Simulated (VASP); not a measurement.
Here is a VASP 6.6.1 calculation.

The input INCAR:

```
PREC = Accurate
ENCUT = 450
EDIFF = 1E-7
ISMEAR = -1
SIGMA = 0.05
LREAL = F
LASPH = T
NELM = 120
ALGO = Normal
ISIF = 2
LWAVE = F
LCHARG = F
GGA = PE
IBRION = 2
NSW = 60
EDIFFG = -0.01
GGA_COMPAT = F
NELMIN = 4
```

Contents of KPOINTS:

```
Automatic mesh
0
Gamma
  7 7 7
```

POSCAR

```
Al2Au
1.0
   -0.0300000000      3.0000000000      3.0000000000
    3.0000000000     -0.0300000000      3.0000000000
    2.9700000000      2.9700000000      0.0000000000
Au Al
1 2
Direct
    0.0000000000      0.0000000000      0.0000000000
    0.7500000000      0.7500000000      0.7500000000
    0.2500000000      0.2500000000      0.2500000000
```

Potentials or basis: VASP PAW PBE potentials, release 64 (Au, Al).

Launch:

```console
$ cat potpaw_PBE.64/Au/POTCAR potpaw_PBE.64/Al/POTCAR > POTCAR
$ mpirun -np 1 vasp_std > vasp.out
```

Question: Predict the energy gained by relaxing.

Answer: 0.7 meV/atom.

Question: What does it give for the band gap on the k mesh?

Answer: Zero (an odd number of electrons rules out a gap without spin polarisation).

Stress tensor (GPa, compression positive):
```
3.15 1.21 0.00
1.21 3.15 0.00
0.00 0.00 3.29
```

Caveat: spin-orbit coupling is left out, which moves the levels of the heavy elements.

Time and hardware: the PBE relaxation behind this (3 atoms in its input) took 71 s on one MPI rank of virtual AMD Turin. The host was shared, so the time is rough.
